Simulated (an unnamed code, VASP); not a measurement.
**ScIr in VASP and in the unnamed code**

The input INCAR:

```
SYSTEM = ScIr
PREC = Accurate
ENCUT = 520
EDIFF = 1E-7
ISMEAR = -1
SIGMA = 0.05
LREAL = .False.
LASPH = .True.
NELM = 60
ALGO = Normal
ISIF = 2
LWAVE = .False.
LCHARG = .False.
NBANDS = 17
```

Contents of KPOINTS:

```
regular mesh
0
Gamma
  9 9 9
  0 0 0
```

The input POSCAR:

```
ScIr
1.0
    3.2060000000      0.0000000000      0.0000000000
    0.0000000000      3.2060000000      0.0000000000
    0.0000000000      0.0000000000      3.2060000000
Sc Ir
1 1
Direct
    0.4100000000      0.4100000000      0.4100000000
    0.0900000000      0.0900000000      0.0900000000
```

Input for the unnamed code:

```yaml
crystal:
  lattice:
    - [3.206, 0.0, 0.0]
    - [0.0, 3.206, 0.0]
    - [0.0, 0.0, 3.206]
  atoms:
    - { symbol: Sc, position: [0.41, 0.41, 0.41] }
    - { symbol: Ir, position: [0.09, 0.09, 0.09] }
kpoints:
  mp_grid: { grid: [9, 9, 9] }
scf:
  occupations: { method: fermi_dirac, width: 0.05 }
hamiltonian:
  xc: lda
  pseudopotentials: { kind: paw }
output:
  forces: true
  stress: true
  eigenvalues: true
  populations: true
```

Change from the starting cell: shortest bond scaled by 0.64, PAW files.

Alike in both runs: task single point; functional LDA; k mesh 9 × 9 × 9; occupations fermi-dirac, width 0.05 eV; no spin polarisation.

```csv
,VASP,unnamed code
version,VASP 6.6.1,unnamed code
potentials or method,"VASP PAW LDA potentials, release 64 (Sc_sv, Ir)","PAW with the unnamed code's default frozen-core files, scalar-relativistic"
plane-wave cutoff (eV),520,420
valence electrons in the cell,20,28
```

The unnamed code gave:

- pressure (GPa): 66.2
- traceless stress, the component that is largest in VASP (GPa): 42.99
- rms of the force components (eV/Å): 10.722

Task: What did VASP give for the same quantities?

Result: Pressure (GPa): 73.8; traceless stress, the component that is largest in VASP (GPa): 51.17; rms of the force components (eV/Å): 12.359.

LDA's correlation is that of Perdew and Zunger in VASP and of Perdew and Wang (1992) in the unnamed code. Atom by atom the forces differ by 1.637 eV/Å (rms over components). The pressures are high and differ by over a tenth, so treat them with care. VASP's potentials hold 20 valence electrons a cell and the unnamed code's 28, so a difference there can come from the potentials and not from the codes.

Spin-orbit coupling is off throughout. Noted on VASP's run: the cell as given lies far from equilibrium.

Cost of the runs:

- unnamed code: 6.6 s of wall time on 1 thread of an Arm Neoverse V1, started by `dft run input.yaml --threads 1 --pin off --max-ram 2048MiB --backend cpu --events-out ev --progress --plain --runs-dir out`.

Each time is that of a single run on a shared host, so it is rough. A run may also have computed things that aren't shown. The unnamed code was a development build. These times show the scale of the cost.
